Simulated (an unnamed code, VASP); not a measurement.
## One calculation of In3Sb2As, two programs

```xyz
6
Lattice="5.5809 0.0000 0.0000 0.0000 3.4165 4.4271 0.0000 -3.4165 4.4271" Properties=species:S:1:pos:R:3 pbc="T T T"
In    0.0000   -1.6522    3.1370
In    0.0000    1.6522    3.1370
In    0.0000    0.0000    1.7103
Sb    2.7905   -1.8686    6.3346
Sb    2.7905    1.8686    6.3346
As    2.7905    0.0000    3.4599
```

Alike in both runs: task relaxation of cell and atoms; functional PBE; k mesh 3 × 3 × 3; occupations gaussian, width 0.2 eV; no spin polarisation.

|  | VASP | unnamed code |
| --- | --- | --- |
| version | VASP 6.6.1 | unnamed code |
| potentials or method | VASP PAW PBE potentials, release 64 (In_d, Sb, As) | scalar-relativistic, plane waves, PAW |
| plane-wave cutoff (eV) | 600 | 420 |
| valence electrons in the cell | 54 | 84 |

|  | VASP | unnamed code | unnamed code less VASP |
| --- | --- | --- | --- |
| gap on the k mesh at the Fermi level, each at its own relaxed structure (eV) | none | none | - |
| relaxed volume (Å³/atom) | 30.25 | 30.17 | -0.086 |
| relaxed length of the cell vector where the two differ most in proportion (Å) | 5.908 | 5.898 | -0.0102 |

A gap of «none» marks a metal or a gap that the smearing closes. VASP's potentials hold 54 valence electrons a cell and the unnamed code's 84, so a difference there can come from the potentials and not from the codes.

The k mesh is coarse, so the values compare programs but aren't converged. Spin-orbit coupling is off throughout.

Cost of the runs:

- unnamed code: 127 s of wall time on 1 thread of an Arm Neoverse V1, started by `dft run input.yaml --threads 1 --pin off --max-ram 2560MiB --backend cpu --events-out ev --progress --plain --runs-dir out`.

Each run was timed once on a shared host, so it is rough. The unnamed code's time covers its whole relaxation, of 13 steps. The unnamed code was a development build.
